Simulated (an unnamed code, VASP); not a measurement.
# Two plane-wave programs on Cd4W

The input INCAR:

```
ALGO = Normal ; EDIFF = 1E-6
EDIFFG = -0.01 ; ENCUT = 600
GGA = PE ; IBRION = 2
ISIF = 3 ; ISMEAR = 0
LASPH = T ; LCHARG = F
LREAL = F ; LWAVE = F
NELM = 100 ; NSW = 100
PREC = Accurate ; SIGMA = 0.1
```

KPOINTS

```
k-points
0
Gamma
  8 8 8
```

POSCAR

```
Cd4W
1.0
   -3.2341256691      3.2341256691      3.2341256691
    3.2341256691     -3.2341256691      3.2341256691
    3.2341256691      3.2341256691     -3.2341256691
Cd W
4 1
Direct
    0.5000000000      0.5000000000      0.5000000000
    0.5000000000      0.0000000000      0.0000000000
    0.0000000000      0.0000000000      0.5000000000
    0.0000000000      0.5000000000      0.0000000000
    0.0000000000      0.0000000000      0.0000000000
```

Input for the unnamed code:

```yaml
crystal:
  lattice:
    - [-3.2341256691, 3.2341256691, 3.2341256691]
    - [3.2341256691, -3.2341256691, 3.2341256691]
    - [3.2341256691, 3.2341256691, -3.2341256691]
  atoms:
    - { symbol: Cd, position: [0.5, 0.5, 0.5] }
    - { symbol: Cd, position: [0.5, 0.0, 0.0] }
    - { symbol: Cd, position: [0.0, 0.0, 0.5] }
    - { symbol: Cd, position: [0.0, 0.5, 0.0] }
    - { symbol: W, position: [0.0, 0.0, 0.0] }
basis:
  ecutwfc: 420
kpoints:
  mp_grid: { grid: [8, 8, 8] }
hamiltonian:
  xc: pbe
scf:
  occupations: { method: gaussian, width: 0.1 }
output:
  forces: true
  stress: true
  eigenvalues: true
relax:
  adjacent_minimum: "off"
  f_tol: 0.01
  max_steps: 80
  cell: { stress_tol: 0.05 }
```

Change from the starting cell: species swapped into the Hg4Pt type (Im-3m, No. 229).

Alike in both runs: task relaxation of cell and atoms; functional PBE; k mesh 8 × 8 × 8; occupations gaussian, width 0.1 eV; no spin polarisation.

|  | VASP | unnamed code |
| --- | --- | --- |
| version | VASP 6.6.1 | unnamed code |
| potentials or method | VASP PAW PBE potentials, release 64 (Cd, W_sv) | scalar-relativistic, plane waves, PAW |
| plane-wave cutoff (eV) | 600 | 420 |
| valence electrons in the cell | 62 | 94 |

```csv
,VASP,unnamed code,unnamed code less VASP
"gap on the k mesh at the Fermi level, each at its own relaxed structure (eV)",none,none,-
relaxed volume (Å³/atom),27.25,27.14,-0.114
relaxed length of the cell vector where the two differ most in proportion (Å),5.615,5.607,-0.0078
```

A gap of «none» marks a metal or a gap that the smearing closes. VASP's potentials hold 62 valence electrons a cell and the unnamed code's 94, so a difference there can come from the potentials and not from the codes.

Spin-orbit coupling is off throughout.

Cost of the runs:

- unnamed code: 29 s of wall time on 1 thread of an Arm Neoverse V2, started by `dft run input.yaml --threads 1 --pin off --max-ram 2048MiB --backend cpu --events-out ev --progress --plain --runs-dir out`.

Each run was timed once on a shared host, so it is rough. The unnamed code's time covers its whole relaxation, of 3 steps. The unnamed code was a development build. These times show the scale of the cost.
